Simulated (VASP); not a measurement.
Input of a VASP 6.6.1 run:

File INCAR:

```
PREC = Accurate
ENCUT = 600
EDIFF = 1E-6
ISMEAR = 0
SIGMA = 0.02
LREAL = False
LASPH = True
NELM = 60
ALGO = Normal
ISIF = 4
LWAVE = False
LCHARG = False
GGA = PE
IBRION = 2
NSW = 50
EDIFFG = -0.01
```

KPOINTS

```
Automatic mesh
0
Gamma
  12 12 2
```

POSCAR

```
WSe2
1.0
    3.2871497211      0.0000000000      0.0000000000
   -1.6435748605      2.8467551645      0.0000000000
    0.0000000000      0.0000000000     15.1033307303
W Se
2 4
Direct
    0.3333333333      0.6666666667      0.2500000000
    0.6666666667      0.3333333333      0.7500000000
    0.3333333333      0.6666666667      0.6400208772
    0.6666666667      0.3333333333      0.1400208772
    0.3333333333      0.6666666667      0.8599791228
    0.6666666667      0.3333333333      0.3599791228
```

Potentials or basis: VASP PAW PBE potentials, release 64 (W_sv, Se).

Run with:

```sh
$ cat potpaw_PBE.64/W_sv/POTCAR potpaw_PBE.64/Se/POTCAR > POTCAR
$ mpirun -np 1 vasp_std > vasp.out
```

Q: Estimate the band gap on the k mesh.

A: 1.42 eV (least direct gap 1.52 eV).

Forces in eV/Å, atoms in the order of the input:
```
W    0.000  0.000  0.000
W    0.000  0.000  0.000
Se   0.000  0.000  0.009
Se   0.000  0.000  0.009
Se   0.000  0.000 -0.009
Se   0.000  0.000 -0.009
```

Caveat: spin-orbit coupling is left out, which moves the levels of the heavy elements. A k mesh can miss the band edges.

Time and hardware: the PBE cell relaxation behind this (6 atoms in its input) took 29 min on one MPI rank of Intel Xeon 8259CL. The host was shared with other jobs.
